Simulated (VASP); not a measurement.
Write the native input for VASP 6.6.1 that does the following.

```
Task                   : single point
Functional             : PBEsol
Potentials or basis    : VASP PAW PBE potentials, release 64 (Zn)
Cutoff                 : 500 eV
k mesh                 : 18 × 18 × 10
Occupations            : gaussian, width 0.1 eV
Spin                   : no spin polarisation
Dipole correction      : no
Further INCAR settings : ALGO = Normal; EDIFF = 1e-06; NBANDS = 19
```

The structure of Zn lies in POSCAR:

```
Zn
1.0
    2.5893734580      0.0000000000      0.0000000000
   -1.2946867290      2.2424631945      0.0000000000
    0.0000000000      0.0000000000      4.9148991619
Zn
2
Direct
    0.3333333333      0.6666666667      0.2500000000
    0.6666666667      0.3333333333      0.7500000000
```

The input as run:

INCAR

```
SYSTEM = Zn
PREC     = Accurate       ! precision mode
ENCUT    = 500            ! plane-wave cutoff, eV
EDIFF    = 1E-6           ! SCF threshold, eV
ISMEAR   = 0              ! smearing method
SIGMA    = 0.1            ! smearing width, eV
LREAL    = .False.        ! projectors in reciprocal space
LASPH    = .True.         ! aspherical terms in the spheres
NELM     = 120            ! most SCF steps
ALGO     = Normal         ! electronic algorithm
ISIF     = 2              ! what is computed and relaxed
LWAVE    = .False.        ! write WAVECAR
LCHARG   = .True.         ! write CHGCAR
GGA      = PS             ! functional
LELF     = .True.         ! ELF
LVHAR    = .True.       
NBANDS   = 19             ! bands
GGA_COMPAT= .False.
```

KPOINTS

```
Automatic mesh
0
Gamma
  18 18 10
  0 0 0
```

Potentials or basis: VASP PAW PBE potentials, release 64 (Zn).

Launch:

```sh
$ cat potpaw_PBE.64/Zn/POTCAR > POTCAR
$ mpirun -np 1 vasp_std > vasp.out
```

It gave:

| Quantity | Value |
| --- | --- |
| Pressure | 0.5 GPa |
| Band gap on the k mesh | zero (bands 12 and 13 overlap by 4.99 eV) |

Caveat: the PAW data sets were made with another functional, which shifts forces and pressure a little.

Wall time 2.2 min on 1 thread of Intel(R) Xeon(R) Processor (Emerald Rapids), on a shared host, peak memory 0.21 GiB.
